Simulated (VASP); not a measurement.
Wanted: the native input for a VASP 6.6.1 run.

```yaml
Task: single point
Functional: PBEsol
Potentials_or_basis: VASP PAW PBE potentials, release 64 (Se, Cl, K_sv)
Cutoff: 500 eV
k_mesh: 4 × 4 × 4
Occupations: gaussian, width 0.05 eV
Spin: no spin polarisation
Dipole_correction: no
Further_INCAR_settings: ALGO = Normal; EDIFF = 1e-06; NBANDS = 28
```

The structure of K3SeCl lies in POSCAR:

```
K3SeCl
1.0
    5.8795263230      0.0000000000      0.0000000000
    0.0000000000      5.8795263230      0.0000000000
    0.0000000000      0.0000000000      5.8795263230
Se Cl K
1 1 3
Direct
    0.0000000000      0.0000000000      0.0000000000
    0.5000000000      0.5000000000      0.5000000000
    0.5000000000      0.5000000000      0.0000000000
    0.5000000000      0.0000000000      0.5000000000
    0.0000000000      0.5000000000      0.5000000000
```

The input as run:

INCAR

```
SYSTEM = K3SeCl
  PREC = Accurate
  ENCUT = 500
  EDIFF = 1E-6
  ISMEAR = 0
  SIGMA = 0.05
  LREAL = .False.
  LASPH = .True.
  NELM = 120
  ALGO = Normal
  ISIF = 2
  LWAVE = .False.
  LCHARG = .True.
  GGA = PS
  LELF = .True.
  LVHAR = .True.
  NBANDS = 28
  GGA_COMPAT = .False.
```

KPOINTS

```
regular mesh
0
Gamma
  4 4 4
  0 0 0
```

Potentials or basis: VASP PAW PBE potentials, release 64 (Se, Cl, K_sv).

Launch:

```console
$ cat potpaw_PBE.64/Se/POTCAR potpaw_PBE.64/Cl/POTCAR potpaw_PBE.64/K_sv/POTCAR > POTCAR
$ mpirun -np 1 vasp_std > vasp.out
```

Results of the run:

* Pressure: -1.4 GPa
* Band gap on the k mesh: 1.13 eV

Caveat: the PAW data sets were made with another functional, which shifts forces and pressure a little.

Wall time 89 s on 1 thread of Intel(R) Xeon(R) Processor (Emerald Rapids), on a shared host, peak memory 0.33 GiB.
